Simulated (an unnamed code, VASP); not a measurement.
## Ge in VASP and in the unnamed code

```
Ge
1.0
    -3.68035    3.68035    2.35508
     3.68035   -3.68035    2.35508
     3.68035    3.68035   -2.35508
Ge
6
Direct
  0.00000 0.00000 0.00000
  0.75000 0.25000 0.50000
  0.37500 0.62500 0.75000
  0.37500 0.12500 0.75000
  0.37500 0.62500 0.25000
  0.87500 0.62500 0.25000
```

Alike in both runs: functional PBE; k mesh 6 × 6 × 6; occupations gaussian, width 0.1 eV; no spin polarisation.

The unnamed code relaxed the structure, and its values are those at the end. VASP's run is a single point on that final structure, the one shown.

|  | VASP | unnamed code |
| --- | --- | --- |
| version | VASP 6.6.1 | unnamed code |
| potentials or method | VASP PAW PBE potentials, release 64 (Ge_d) | scalar-relativistic, plane waves, PAW |
| plane-wave cutoff (eV) | 520 | 420 |
| valence electrons in the cell | 84 | 84 |

|  | VASP | unnamed code | unnamed code less VASP |
| --- | --- | --- | --- |
| gap on the k mesh at the Fermi level (eV) | none | none | - |
| pressure (GPa) | 0.1 | 0.1 | +0.01 |

A gap of «none» marks a metal or a gap that the smearing closes. With one functional, cell and mesh, what is left measures potentials, basis and numerics.

Cost of the runs:

|  | VASP | unnamed code |
| --- | --- | --- |
| wall time | not given | 92 s |
| run on | 1 core | 1 thread |
| processor | virtual AMD Turin | Arm Neoverse V1 |
| launch command | `mpirun -np 1 vasp_std > vasp.out` | `dft run input.yaml --threads 1 --pin off --max-ram 2560MiB --backend cpu --events-out ev --progress --plain --runs-dir out` |

Each run was timed once on a shared host, so it is rough. The unnamed code's time covers its whole relaxation, of 9 steps. The unnamed code was a development build. These times show the scale of the cost.
